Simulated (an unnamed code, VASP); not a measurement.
One calculation of Ta2C, two programs

Contents of POSCAR:

```
Ta2C
1.0
    3.7360993608      0.0000000000      0.0000000000
    0.0000000000      3.7360993608      0.0000000000
    0.0000000000      0.0000000000      5.7005463944
Ta C
4 2
Direct
    0.0000000000      0.0000000000      0.0000000000
    0.5000000000      0.5000000000      0.0000000000
    0.0000000000      0.5000000000      0.2700000000
    0.5000000000      0.0000000000      0.7300000000
    0.0000000000      0.5000000000      0.7000000000
    0.5000000000      0.0000000000      0.3000000000
```

File INCAR.step1:

```
  PREC = Accurate
  ENCUT = 520
  ISMEAR = 0
  SIGMA = 0.1
  LREAL = False
  LASPH = True
  NELM = 60
  NBANDS = 35
  GGA = PE
  ALGO = Normal
  EDIFF = 1E-4
  LWAVE = True
  LCHARG = False
```

INCAR.step2

```
  PREC = Accurate
  ENCUT = 520
  EDIFF = 1E-6
  ISMEAR = 0
  SIGMA = 0.1
  LREAL = False
  LASPH = True
  NELM = 60
  ALGO = Normal
  ISIF = 2
  LWAVE = False
  LCHARG = False
  METAGGA = R2SCAN
  LMIXTAU = True
  NBANDS = 35
  ISTART = 1
```

File KPOINTS:

```
Automatic mesh
0
Gamma
  6 6 4
```

Input for the unnamed code:

```yaml
crystal:
  lattice:
    - [3.7360993608, 0.0, 0.0]
    - [0.0, 3.7360993608, 0.0]
    - [0.0, 0.0, 5.7005463944]
  atoms:
    - { symbol: Ta, position: [0.0, 0.0, 0.0] }
    - { symbol: Ta, position: [0.5, 0.5, 0.0] }
    - { symbol: Ta, position: [0.0, 0.5, 0.27] }
    - { symbol: Ta, position: [0.5, 0.0, 0.73] }
    - { symbol: C, position: [0.0, 0.5, 0.7] }
    - { symbol: C, position: [0.5, 0.0, 0.3] }
basis:
  ecutwfc: 500
kpoints:
  mp_grid: { grid: [6, 6, 4] }
hamiltonian:
  xc: r2scan
scf:
  occupations: { method: gaussian, width: 0.1 }
  lower_state_search: "off"
output:
  forces: true
  stress: true
  eigenvalues: true
```

Alike in both runs: task single point; functional r2SCAN; k mesh 6 × 6 × 4; occupations gaussian, width 0.1 eV; no spin polarisation.

|  | VASP | unnamed code |
| --- | --- | --- |
| version | VASP 6.6.1 | unnamed code |
| potentials or method | VASP PAW PBE potentials, release 64 (Ta_pv, C) | scalar-relativistic, plane waves, PAW |
| plane-wave cutoff (eV) | 520 | 500 |
| valence electrons in the cell | 52 | 60 |

|  | VASP | unnamed code | unnamed code less VASP |
| --- | --- | --- | --- |
| gap on the k mesh at the Fermi level (eV) | none | none | - |
| rms of the force components (eV/Å) | 5.130 | 5.070 | -0.0602 |

VASP's potentials were made for PBE, not for r2SCAN. Atom by atom the forces differ by 0.063 eV/Å (rms over components). A gap of «none» marks a metal or a gap that the smearing closes. With one functional, cell and mesh, what is left measures potentials, basis and numerics. VASP's potentials hold 52 valence electrons a cell and the unnamed code's 60, so a difference there can come from the potentials and not from the codes.

Spin-orbit coupling is off throughout.

Cost of the runs:

|  | unnamed code | VASP |
| --- | --- | --- |
| wall time | 16 s | not given |
| run on | 1 thread | 1 core |
| processor | Arm Neoverse V1 | Intel Xeon 8259CL |
| launch command | `dft run input.yaml --threads 1 --pin off --max-ram 3072MiB --backend cpu --events-out ev --progress --plain --runs-dir out` | `mpirun -np 1 vasp_std > vasp.out` |

Each time is that of a single run on a shared host, so it is rough. A time includes anything else that the run computed. The unnamed code was a development build. These times show the scale of the cost.
